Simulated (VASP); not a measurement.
**KBr: relaxation of cell and atoms with RPBE+D4**

Crystal: KBr.

```
Br K
1.0
     0.00000    3.30000    3.30000
     3.30000    0.00000    3.30000
     3.30000    3.30000    0.00000
Br K
1 1
Direct
  0.50000 0.50000 0.50000
  0.00000 0.00000 0.00000
```

* Program: VASP 6.6.1
* Task: relaxation of cell and atoms
* Functional: RPBE
* Dispersion: D4
* Potentials or basis: VASP PAW PBE potentials, release 64 (Br, K_sv)
* Cutoff: 600 eV
* k mesh: 7 × 7 × 7
* Occupations: fermi-dirac, width 0.05 eV
* Spin: no spin polarisation
* Dipole correction: no
* Further INCAR settings: ALGO = Normal; EDIFF = 1e-07; IBRION = 2; EDIFFG = -0.01; NSW = 60; ISIF = 3

The relaxed volume is 38.61 Å³/atom, the relaxed cell is a = 4.780 Å, b = 4.780 Å, c = 4.780 Å, α = 60.00°, β = 60.00°, γ = 60.00° and the space group after relaxing (to 0.1 Å) is Fm-3m (No. 225). The energy gained by relaxing is 8.2 meV/atom and the ionic steps are 4. The pressure after relaxing is 0.0 GPa, the band gap on the k mesh is 4.58 eV and the dispersion energy per atom is -0.191 eV.

Step by step:
```tsv
step	energy change (eV)	largest force (eV/Å)	pressure (GPa)	volume (Å³)
1	0.0000	0.0000	1.06	71.87
2	-0.0122	0.0000	0.51	74.38
3	-0.0163	0.0000	-0.09	77.72
4	-0.0165	0.0000	0.00	77.22
```

Final structure:
```xyz
2
Lattice="0.0000 3.3798 3.3798 3.3798 0.0000 3.3798 3.3798 3.3798 0.0000" Properties=species:S:1:pos:R:3 pbc="T T T"
Br    3.3798    3.3798    3.3798
K     0.0000    0.0000    0.0000
```

Levels at points of the mesh, in eV from the valence-band top:
| k point | band 5 | band 6 | band 7 | band 8 | band 9 | band 10 | band 11 | band 12 |
| --- | --- | --- | --- | --- | --- | --- | --- | --- |
| (0.00, 0.00, 0.00) | -11.49 | 0.00 | 0.00 | 0.00 | 4.58 | 7.76 | 7.76 | 7.76 |

It took 41 s on 1 thread of Intel(R) Xeon(R) 6975P-C (Granite Rapids), with other jobs on the host, peak memory 0.26 GiB.

Caveat: the PAW data sets were made with another functional, which shifts forces and pressure a little; an odd mesh through Γ misses points on the zone boundary, where band edges can lie.
